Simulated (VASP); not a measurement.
# Al17N15 (a cell with a defect) in VASP: further runs

Runs on Al17N15 (a cell with a defect). Level: PBE. Tasks: single point.

All numbers are computed with VASP 6.6.1; they aren't measurements. Logs are shortened: lines on timing, memory, paths and dates and some standing lists are left out, and cuts for length are marked.

**1. The cell of the first run**

The cell holds a defect, 32 atoms: a = 6.260 Å, b = 6.260 Å, c = 10.035 Å, α = 90.00°, β = 90.00°, γ = 120.00°.

**2. Single point, PBE**

INCAR

```
ALGO = Normal ; EDIFF = 1E-6
ENCUT = 520 ; GGA = PE
GGA_COMPAT = False ; ISIF = 2
ISMEAR = 0 ; LASPH = True
LCHARG = False ; LREAL = Auto
LWAVE = False ; NBANDS = 85
NELECT = 128.0 ; NELM = 120
PREC = Accurate ; SIGMA = 0.01
```

KPOINTS

```
Automatic mesh
0
Gamma
  1 1 1
  0.25 0.25 0.25
```

POSCAR

```
Al17N15
1.0
    6.2595139092      0.0000000618      0.0000000000
   -3.1297570081      5.4208980298      0.0000000000
    0.0000000000      0.0000000000     10.0348065900
Al N
17 15
Direct
    0.3372952071      0.1633032964      0.2554166853
    0.1681751536      0.3334289721      0.5009142599
    0.3309621319      0.1711575963      0.7582773121
    0.1674909975      0.3336953355      1.0100836033
    0.3374613198      0.6732677608      0.2542964100
    0.1985713074      0.8510317668      0.5154363632
    0.3303075537      0.6624549011      0.7576833810
    0.1731612502      0.8366495120      0.9931712293
    0.8277366313      0.1638319872      0.2541071778
    0.6527699097      0.3046917414      0.5152101341
    0.8391161789      0.1713654819      0.7578759407
    0.6640097311      0.3276282735      0.9933148821
    0.8328361004      0.6680010196      0.1868851348
    0.6505461080      0.8508486726      0.5148466796
    0.8337924972      0.6700044173      0.4164435287
    0.8331594576      0.6692042826      0.6699756216
    0.6627437771      0.8382737099      0.9930453461
    0.3348622990      0.1690666318      0.4453643239
    0.1687126310      0.3324417750      0.1976543730
    0.3283779943      0.1722067090      0.9435080962
    0.1676135244      0.3336959515      0.6921523925
    0.3328320849      0.6711654953      0.4434148394
    0.1888792895      0.8418161868      0.1783877466
    0.3270479457      0.6583322959      0.9419981567
    0.1811772664      0.8413744565      0.7082868081
    0.8305519282      0.1682841913      0.4431451645
    0.6587219035      0.3121655521      0.1785552583
    0.8426337730      0.1740504093      0.9422523500
    0.6607985981      0.3209522745      0.7082847030
    0.6572519947      0.8435734587      0.1784095482
    0.8315794124      0.6690925808      0.9708166186
    0.6604519362      0.8414077994      0.7070768901
```

Potentials or basis: VASP PAW PBE potentials, release 64 (Al, N).

Run with:

```
$ cat potpaw_PBE.64/Al/POTCAR potpaw_PBE.64/N/POTCAR > POTCAR
$ mpirun -np 1 vasp_std > vasp.out
```

OUTCAR:

```text
EDIFF = 1E-6
   ENCUT = 520
   GGA = PE
   ISIF = 2
   ISMEAR = 0
   LASPH = True
   LREAL = Auto
   NELECT = 128.0
   NELM = 120
   PREC = Accurate

 ion  position               nearest neighbor table
   1  0.337  0.163  0.255-  18 1.91  27 1.91  23 1.91  19 1.92   5 3.07   9 3.07   2 3.07   4 3.08
                             6 3.11  10 3.12  12 3.17   8 3.17   9 3.19   5 3.19  13 3.20  13 3.21
   2  0.168  0.333  0.501-  18 1.88  21 1.92  22 1.92  26 1.92   1 3.07   5 3.09   9 3.09   6 3.12
                             3 3.13  10 3.13   7 3.13  11 3.14  14 3.14  14 3.14  10 3.14   6 3.15
   3  0.331  0.171  0.758-  20 1.86  25 1.86  29 1.86  21 1.89  12 2.97   8 2.97   6 3.00  10 3.00
                             7 3.08  11 3.08   4 3.08   2 3.13  11 3.18   7 3.18  16 3.25  16 3.25
   4  0.167  0.334  0.010-  20 1.87  19 1.88  24 1.89  28 1.89   9 3.06   5 3.06   1 3.08   3 3.08
                            11 3.09   7 3.10  12 3.13   8 3.13  17 3.13   8 3.14  17 3.14  12 3.14
   5  0.337  0.673  0.254-  23 1.88  30 1.89  22 1.90  19 1.93   4 3.06   1 3.07   9 3.07   2 3.09
                            14 3.12   6 3.14  17 3.16   8 3.17   9 3.19  13 3.19   1 3.19  13 3.21
   6  0.199  0.851  0.515-  22 1.86  18 1.87  25 1.94  15 2.21  16 2.52  14 2.83  10 2.84   7 2.99
                             3 3.00   1 3.11   2 3.12   5 3.14   2 3.15
   7  0.330  0.662  0.758-  25 1.85  24 1.85  32 1.86  21 1.90   8 2.97  17 2.97   6 2.99  14 3.00
                            11 3.07   3 3.08   4 3.10   2 3.13   3 3.18  11 3.19  16 3.25  16 3.25
   8  0.173  0.837  0.993-  23 1.86  31 1.87  24 1.87  20 1.89  13 2.68   7 2.97   3 2.97  17 3.06
                            12 3.07   4 3.13   4 3.14   5 3.17   1 3.17  12 3.19  17 3.20
   9  0.828  0.164  0.254-  27 1.88  30 1.90  26 1.90  19 1.93   4 3.06   1 3.07   5 3.07   2 3.09
                            14 3.12  10 3.13  17 3.16  12 3.16   5 3.19   1 3.19  13 3.19  13 3.21
  10  0.653  0.305  0.515-  26 1.85  18 1.87  29 1.94  15 2.21  16 2.51  14 2.83   6 2.84  11 2.99
                             3 3.00   1 3.12   2 3.13   9 3.13   2 3.14
  11  0.839  0.171  0.758-  29 1.85  28 1.85  32 1.86  21 1.90  12 2.97  17 2.97  10 2.99  14 3.00
                             7 3.07   3 3.08   4 3.09   2 3.14   3 3.18   7 3.19  16 3.25  16 3.26
  12  0.664  0.328  0.993-  27 1.86  31 1.86  28 1.87  20 1.89  13 2.68  11 2.97   3 2.97  17 3.06
                             8 3.07   4 3.13   4 3.14   9 3.16   1 3.17   8 3.19  17 3.20
  13  0.833  0.668  0.187-  30 1.91  27 1.93  23 1.93  31 2.17  15 2.30  12 2.68   8 2.68  17 2.68
                             5 3.19   9 3.19   1 3.20   1 3.21   9 3.21   5 3.21
  14  0.651  0.851  0.515-  26 1.87  22 1.87  32 1.93  15 2.21  16 2.51   6 2.83  10 2.83   7 3.00
                            11 3.00   5 3.12   9 3.12   2 3.14   2 3.14
  15  0.834  0.670  0.416-  14 2.21   6 2.21  10 2.21  13 2.30  16 2.54
  16  0.833  0.669  0.670-  32 1.91  25 1.93  29 1.93  10 2.51  14 2.51   6 2.52  15 2.54  11 3.25
                             7 3.25   3 3.25   3 3.25   7 3.25  11 3.26
  17  0.663  0.838  0.993-  31 1.85  30 1.86  28 1.89  24 1.89  13 2.68   7 2.97  11 2.97  12 3.06
                             8 3.06   4 3.13   4 3.14   9 3.16   5 3.16   8 3.20  12 3.20
  18  0.335  0.169  0.445-  10 1.87   6 1.87   2 1.88   1 1.91
  19  0.169  0.332  0.198-   4 1.88   1 1.92   5 1.93   9 1.93
  20  0.328  0.172  0.944-   3 1.86   4 1.87   8 1.89  12 1.89
  21  0.168  0.334  0.692-   3 1.89  11 1.90   7 1.90   2 1.92
  22  0.333  0.671  0.443-   6 1.86  14 1.87   5 1.90   2 1.92
  23  0.189  0.842  0.178-   8 1.86   5 1.88   1 1.91  13 1.93
  24  0.327  0.658  0.942-   7 1.85   8 1.87   4 1.89  17 1.89
  25  0.181  0.841  0.708-   7 1.85   3 1.86  16 1.93   6 1.94
  26  0.831  0.168  0.443-  10 1.85  14 1.87   9 1.90   2 1.92
  27  0.659  0.312  0.179-  12 1.86   9 1.88   1 1.91  13 1.93
  28  0.843  0.174  0.942-  11 1.85  12 1.87   4 1.89  17 1.89
  29  0.661  0.321  0.708-  11 1.85   3 1.86  16 1.93  10 1.94
  30  0.657  0.844  0.178-  17 1.86   5 1.89   9 1.90  13 1.91
  31  0.832  0.669  0.971-  17 1.85  12 1.86   8 1.87  13 2.17
  32  0.660  0.841  0.707-  11 1.86   7 1.86  16 1.91  14 1.93

  LATTYP: Found a hexagonal cell.
 ALAT       =     6.2595139092
 C/A-ratio  =     1.6031287310

  Lattice vectors:

 A1 = (   6.2595139092,   0.0000000618,   0.0000000000)
 A2 = (  -3.1297570081,   5.4208980298,   0.0000000000)
 A3 = (   0.0000000000,   0.0000000000,  10.0348065900)

Analysis of symmetry for initial positions (statically):
=====================================================================
 Subroutine PRICEL returns:
 Original cell was already a primitive cell.

 Routine SETGRP: Setting up the symmetry group for a
 hexagonal supercell.

 Subroutine GETGRP returns: Found  1 space group operations
 (whereof  1 operations were pure point group operations)
 out of a pool of 24 trial point group operations.

The static configuration has the point symmetry C_1 .

Analysis of symmetry for dynamics (positions and initial velocities):
=====================================================================
 Subroutine PRICEL returns:
 Original cell was already a primitive cell.

 Routine SETGRP: Setting up the symmetry group for a
 hexagonal supercell.

 Subroutine GETGRP returns: Found  1 space group operations
 (whereof  1 operations were pure point group operations)
 out of a pool of 24 trial point group operations.

The dynamic configuration has the point symmetry C_1 .
[... 89 lines left out ...]

 KPOINTS: Automatic mesh

Automatic generation of k-mesh.
 Grid dimensions read from file:
 generate k-points for:    1    1    1

 Generating k-lattice:

  Cartesian coordinates                     Fractional coordinates (reciprocal lattice)
     0.159756813  0.092235641  0.000000000     1.000000000 -0.000000000  0.000000000
    -0.000000002  0.184471279  0.000000000     0.000000000  1.000000000  0.000000000
     0.000000000  0.000000000  0.099653141     0.000000000  0.000000000  1.000000000

  Length of vectors
     0.184471279  0.184471279  0.099653141

  Shift w.r.t. Gamma in fractional coordinates (k-lattice)
     0.250000000  0.250000000  0.250000000

 Subroutine IBZKPT returns following result:
 ===========================================

 Found      6 irreducible k-points:

 Following reciprocal coordinates:
            Coordinates               Weight
  0.250000  0.250000  0.250000      2.000000
 -0.250000  0.500000  0.250000      2.000000
  0.500000  0.250000  0.250000      2.000000
 -0.250000 -0.250000  0.250000      2.000000
  0.250000  0.500000  0.250000      2.000000
  0.500000 -0.250000  0.250000      2.000000
   k-points           NKPTS =      6   k-points in BZ     NKDIM =      6   number of bands    NBANDS=     85
   number of dos      NEDOS =    301   number of ions     NIONS =     32
   total plane-waves  NPLWV = 184320
   dimension x,y,z NGX =    48 NGY =   48 NGZ =   80
   dimension x,y,z NGXF=    96 NGYF=   96 NGZF=  160
   ions per type =              17  15
   NGX,Y,Z   is equivalent  to a cutoff of  12.75, 12.75, 13.25 a.u.
   NGXF,Y,Z  is equivalent  to a cutoff of  25.50, 25.50, 26.51 a.u.
 SYSTEM =  unknown system
   PREC   = accura    normal or accurate (medium, high low for compatibility)
   ISTART =      0    job   : 0-new  1-cont  2-samecut
   ICHARG =      2    charge: 1-file 2-atom 10-const
   ISPIN  =      1    spin polarized calculation?
   LNONCOLLINEAR =      F non collinear calculations
   LSORBIT =      F    spin-orbit coupling
   LASPH  =      T    aspherical Exc in radial PAW
   ENCUT  =  520.0 eV  38.22 Ry    6.18 a.u.  11.64 11.64 18.66*2*pi/ulx,y,z
   NELM   =    120;   NELMIN=  2; NELMDL= -5     # of ELM steps
   EDIFF  = 0.1E-05   stopping-criterion for ELM
   LREAL  =      T    real-space projection
   EDIFFG = 0.1E-04   stopping-criterion for IOM
   NSW    =      0    number of steps for IOM
   IBRION =     -1    ionic relax: 0-MD 1-quasi-New 2-CG
   NFREE  =      0    steps in history (QN), initial steepest desc. (CG)
   ISIF   =      2    stress and relaxation
   ISYM   =      2    0-nonsym 1-usesym 2-fastsym
   POTIM  = 0.5000    time-step for ionic-motion
   TEBEG  =    0.0;   TEEND  =   0.0 temperature during run
   PSTRESS=    0.0 pullay stress
   NELECT =     128.0000    total number of electrons
   NUPDOWN=      -1.0000    fix difference up-down
   EMIN   =  10.00;   EMAX   =-10.00  energy-range for DOS
   EFERMI =   0.00;   METHOD = LEGACY
   ISMEAR =     0;   SIGMA  =   0.01  broadening in eV -4-tet -1-fermi 0-gaus
   EFERMI_NEDOS =   21; number of points for ismear=-14 and -15
   IALGO  =     38    algorithm
   IMIX   =      4    mixing-type and parameters
     AMIX     =   0.40;   BMIX     =  1.00
     AMIX_MAG =   1.60;   BMIX_MAG =  1.00
  volume/ion in A,a.u.               =      10.64        71.81
  Fermi-wavevector in a.u.,A,eV,Ry     =   1.181511  2.232733 18.993310  1.395969
  Thomas-Fermi vector in A             =   2.317783
   LORBIT       =      0    0 simple, 1 ext, 2 COOP (PROOUT), +10 PAW based schemes
   GGA     = PE    functional components
   LHFCALC =     F    Hartree Fock is set to
   AEXX    =    0.0000 exact exchange contribution
   IVDW    =     0    specifies the selected vdW correction
   LEPSILON=     F    determine dielectric tensor
   LRPA    =     F    only Hartree local field effects (RPA)
 non-spin polarized calculation
 Gauss-broadening in eV      SIGMA  =   0.01
  energy-cutoff  :      520.00
  volume of cell :      340.50
 maximum number of plane-waves:      9148
 NGX is ok and might be reduce to    48

 number of electron     127.9999998 magnetization

 Free energy of the ion-electron system (eV)
  ---------------------------------------------------
  ext. energy  EPLUGINS =         0.00000000
  ---------------------------------------------------
  free energy    TOTEN  =      -206.21535200 eV

  energy without entropy =     -206.21535200  energy(sigma->0) =     -206.21535200

 E-fermi :   9.2590     XC(G=0): -10.9975

 val. band max:        9.1542530616   @ k =  -0.2500  -0.2500   0.2500
 cond. band min:      10.8808623893   @ k =   0.5000  -0.2500   0.2500
 fundamental gap:      1.7266093277
 Fermi energy:         9.2590497543

 k-point     1 :       0.2500    0.2500    0.2500
  band No.  band energies     occupation
      1      -8.6888      2.00000
      2      -8.1651      2.00000
      3      -8.1172      2.00000
      4      -7.8523      2.00000
      5      -7.6348      2.00000
      6      -7.5327      2.00000
[... 463 lines left out ...]
     75      13.0842      0.00000
     76      13.2087      0.00000
 [bands above 76 left out]

------------------------ aborting loop because EDIFF is reached ----------------------------------------

  FORCE on cell =-STRESS in cart. coord.  units (eV):
  Direction    XX          YY          ZZ          XY          YZ          ZX
  --------------------------------------------------------------------------------------
  -------------------------------------------------------------------------------------
  Total       48.2377195     45.6736892     56.7376639     -2.1066401      0.3484430     -0.4803285
  in kB      226.9742002    214.9096015    266.9692105     -9.9124285      1.6395378     -2.2601021
  external PRESSURE =     236.2843374 kB  Pullay stress =       0.0000000 kB

 VOLUME and BASIS-vectors are now :
 -----------------------------------------------------------------------------
  energy-cutoff  :      520.00
  volume of cell :      340.50
      direct lattice vectors                 reciprocal lattice vectors
     6.259513909  0.000000062  0.000000000     0.159756813  0.092235641  0.000000000
    -3.129757008  5.420898030  0.000000000    -0.000000002  0.184471279  0.000000000
     0.000000000  0.000000000 10.034806590     0.000000000  0.000000000  0.099653141

 POSITION                                       TOTAL-FORCE (eV/Angst)
 -----------------------------------------------------------------------------------
      1.60020      0.88525      2.56306         0.123488     -0.070177     -0.078499
      0.00914      1.80748      5.02658        -0.322527      0.182789     -0.004557
      1.53598      0.92783      7.60917         0.102495     -0.063646      0.059872
      0.00403      1.80893      0.10119        -0.126615      0.068264     -0.000828
      0.00518      3.64972      2.55182         0.065007     -0.061530      0.051345
     -1.42056      4.61336      5.17230        -0.078098      0.046471      0.043599
[... 24 lines left out ...]
      3.11119      3.62708      9.74196         0.277501     -0.149946     -0.011769
      1.50071      4.56119      7.09538        -0.163393      0.084482      0.149180
 -----------------------------------------------------------------------------------
    total drift:                               -0.012788      0.014367      0.018685

  FREE ENERGIE OF THE ION-ELECTRON SYSTEM (eV)
  ---------------------------------------------------
  free  energy   TOTEN  =      -206.2153519967 eV

  energy  without entropy=     -206.2153519967  energy(sigma->0) =     -206.21535200
```

Wall time 6.3 min (1 thread of Intel Xeon 8481C, shared host); peak memory 0.47 GiB.

Results:

- Free energy: -206.2154 eV
- Largest force: 0.371 eV/Å

Forces on the atoms (eV/Å):
```
Al   0.123 -0.070 -0.078
Al  -0.323  0.183 -0.005
Al   0.102 -0.064  0.060
Al  -0.127  0.068 -0.001
Al   0.065 -0.062  0.051
Al  -0.078  0.046  0.044
Al   0.120 -0.052 -0.027
Al  -0.137  0.072  0.006
Al   0.097 -0.040  0.053
Al  -0.089  0.041  0.039
Al   0.106 -0.078 -0.025
Al  -0.133  0.080  0.007
Al   0.215 -0.123 -0.001
Al  -0.100  0.049 -0.054
Al   0.031 -0.030 -0.023
Al   0.140 -0.085  0.013
Al  -0.143  0.078 -0.027
N    0.254 -0.172 -0.189
N   -0.119  0.062  0.013
N    0.122 -0.048 -0.165
N   -0.130  0.091  0.001
N    0.176 -0.150  0.088
N   -0.199  0.180  0.028
N    0.206 -0.054  0.073
N   -0.132  0.057 -0.086
N    0.212 -0.045  0.109
N   -0.237  0.078  0.017
N    0.154 -0.152  0.056
N   -0.128  0.095 -0.096
N   -0.163  0.109 -0.017
N    0.278 -0.150 -0.012
N   -0.163  0.084  0.149
```

Caveat: the k points lie up to 0.58 Å⁻¹ apart; the cell carries a net charge on a neutralising background, which shifts energy and pressure; the cell is charged against a uniform background, so pressure and absolute levels hang on convention.

**3. Single point, PBE**

INCAR

```
SYSTEM = Al17N15
PREC = Accurate
ENCUT = 520
EDIFF = 1E-6
ISMEAR = -1
SIGMA = 0.01
LREAL = Auto
LASPH = .TRUE.
NELM = 120
ALGO = Normal
ISIF = 2
LWAVE = .FALSE.
LCHARG = .FALSE.
GGA = PE
NELECT = 128.0
NBANDS = 85
GGA_COMPAT = .FALSE.
```

KPOINTS is that of step 2.

Edit POSCAR of step 2 so:

```diff
@@ -2,5 +2,5 @@
 1.0
-    6.2595139092      0.0000000618      0.0000000000
-   -3.1297570081      5.4208980298      0.0000000000
-    0.0000000000      0.0000000000     10.0348065900
+    6.2595139128      0.0000000578      0.0000000000
+   -3.1297570064      5.4208980350      0.0000000000
+    0.0000000000      0.0000000000     10.0348065929
 Al N
```

Potentials or basis: VASP PAW PBE potentials, release 64 (Al, N).

Run with:

```
$ cat potpaw_PBE.64/Al/POTCAR potpaw_PBE.64/N/POTCAR > POTCAR
$ mpirun -np 1 vasp_std > vasp.out
```

Run time: 7.8 min. Hardware: 1 thread of Intel Xeon (Emerald Rapids), shared host; peak memory 0.47 GiB.

Results (log left out):

```
Free energy   : -206.2154 eV
Largest force : 0.371 eV/Å
```

Forces in eV/Å, atoms in the order of the input:
```
Al   0.123 -0.070 -0.078
Al  -0.323  0.183 -0.005
Al   0.102 -0.064  0.060
Al  -0.127  0.068 -0.001
Al   0.065 -0.062  0.051
Al  -0.078  0.046  0.044
Al   0.120 -0.052 -0.027
Al  -0.137  0.072  0.006
Al   0.097 -0.040  0.053
Al  -0.089  0.041  0.039
Al   0.106 -0.078 -0.025
Al  -0.133  0.080  0.007
Al   0.215 -0.123 -0.001
Al  -0.100  0.049 -0.054
Al   0.031 -0.030 -0.023
Al   0.140 -0.085  0.013
Al  -0.143  0.078 -0.027
N    0.254 -0.172 -0.189
N   -0.119  0.062  0.013
N    0.122 -0.048 -0.165
N   -0.130  0.091  0.001
N    0.176 -0.150  0.088
N   -0.199  0.180  0.028
N    0.206 -0.054  0.073
N   -0.132  0.057 -0.086
N    0.212 -0.045  0.109
N   -0.237  0.078  0.017
N    0.154 -0.152  0.056
N   -0.128  0.095 -0.096
N   -0.163  0.109 -0.017
N    0.278 -0.150 -0.012
N   -0.163  0.084  0.149
```

Levels at points of the mesh, in eV from the Fermi level:
| k point | band 60 | band 61 | band 62 | band 63 | band 64 | band 65 | band 66 | band 67 | band 68 | band 69 |
| --- | --- | --- | --- | --- | --- | --- | --- | --- | --- | --- |
| (0.25, 0.25, 0.25) | -3.61 | -3.23 | -0.98 | -0.79 | -0.26 | 1.48 | 2.14 | 2.60 | 2.72 | 2.99 |

Caveat: the k points lie up to 0.58 Å⁻¹ apart; the cell carries a net charge on a neutralising background, which shifts energy and pressure; the cell is charged against a uniform background, so pressure and absolute levels hang on convention.
